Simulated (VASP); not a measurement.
FeSi: single point with PBEsol

Crystal: FeSi.

```
Fe Si
1.0
     3.52221    0.00000    0.00000
     0.00000    1.73711    2.14077
     0.00000   -1.73711    2.14077
Fe Si
1 1
Direct
  0.00000 0.05886 0.05886
  0.50000 0.54264 0.54264
```

This cell differs from its parent crystal: Ti replaced by Fe, lengths x 0.938, strained.

```
Program                : VASP 6.6.1
Task                   : single point
Functional             : PBEsol
Potentials or basis    : VASP PAW PBE potentials, release 64 (Fe, Si)
Cutoff                 : 600 eV
k mesh                 : 6 × 6 × 6
Occupations            : gaussian, width 0.1 eV
Spin                   : collinear spin, ferromagnetic start
Starting moments       : [4.0, 0.0] μB
Dipole correction      : no
Further INCAR settings : ALGO = Normal; EDIFF = 1e-06; NBANDS = 17
```

The pressure is -27.8 GPa and the largest force is 0.123 eV/Å. The net moment is 0.93 μB per cell and the site moments are Fe +1.00; Si -0.04 μB. The valence electrons inside the program's atomic spheres are Fe 7.21; Si 1.52.

Forces on the atoms (eV/Å):
```
Fe   0.000  0.000  0.123
Si   0.000  0.000 -0.123
```

Stress tensor (GPa, compression positive):
```
-30.32   0.00   0.00
  0.00 -24.98   0.00
  0.00   0.00 -27.96
```

Levels at points of the mesh, in eV from the Fermi level:
Spin up:
| k point | band 3 | band 4 | band 5 | band 6 | band 7 | band 8 | band 9 | band 10 |
| --- | --- | --- | --- | --- | --- | --- | --- | --- |
| (0.00, 0.00, 0.00) | -2.57 | -1.34 | -1.24 | -0.99 | -0.68 | 4.47 | 5.13 | 6.48 |
| (0.50, 0.00, 0.00) | -2.38 | -1.75 | -1.47 | -0.96 | -0.93 | 7.69 | 8.01 | 8.11 |
| (0.00, 0.50, 0.00) | -3.32 | -2.54 | -1.43 | -0.82 | 0.49 | 5.18 | 5.35 | 5.54 |
| (0.50, 0.50, 0.00) | -3.52 | -3.11 | -1.39 | -1.11 | -1.05 | 0.78 | 2.10 | 7.53 |
| (0.00, 0.50, 0.50) | -2.89 | -2.25 | -2.08 | -1.42 | 0.06 | 0.90 | 4.16 | 4.22 |
| (0.50, 0.50, 0.50) | -3.80 | -3.01 | -0.90 | 0.07 | 0.95 | 1.62 | 2.95 | 3.33 |
Spin down:
```
           k point  band 2  band 3  band 4  band 5  band 6  band 7  band 8  band 9  band 10  band 11
(0.00, 0.00, 0.00)   -2.67   -2.02   -1.35   -0.55    0.23    0.39    4.98    5.11     6.41     8.40
(0.50, 0.00, 0.00)   -7.44   -1.80   -1.15   -0.44   -0.07    0.47    7.63    8.04     8.07    10.70
(0.00, 0.50, 0.00)   -6.94   -2.88   -1.83   -0.04    0.03    1.36    5.30    5.36     5.78     7.77
(0.50, 0.50, 0.00)   -5.14   -3.49   -2.71   -0.32   -0.11    0.07    1.45    2.61     7.45    11.04
(0.00, 0.50, 0.50)   -4.66   -2.07   -1.55   -1.47   -1.46    0.80    1.80    4.16     4.67     8.70
(0.50, 0.50, 0.50)   -3.88   -3.49   -3.08    0.24    0.80    0.99    2.26    2.94     3.67     4.39
```

It took 60 s on 1 thread of Intel Xeon 8481C (shared host), peak memory 0.19 GiB.

Caveat: the k points lie up to 0.39 Å⁻¹ apart; the cell differs from its parent crystal (Ti replaced by Fe, lengths x 0.938, strained); the PAW data sets were made with another functional, which shifts forces and pressure a little.
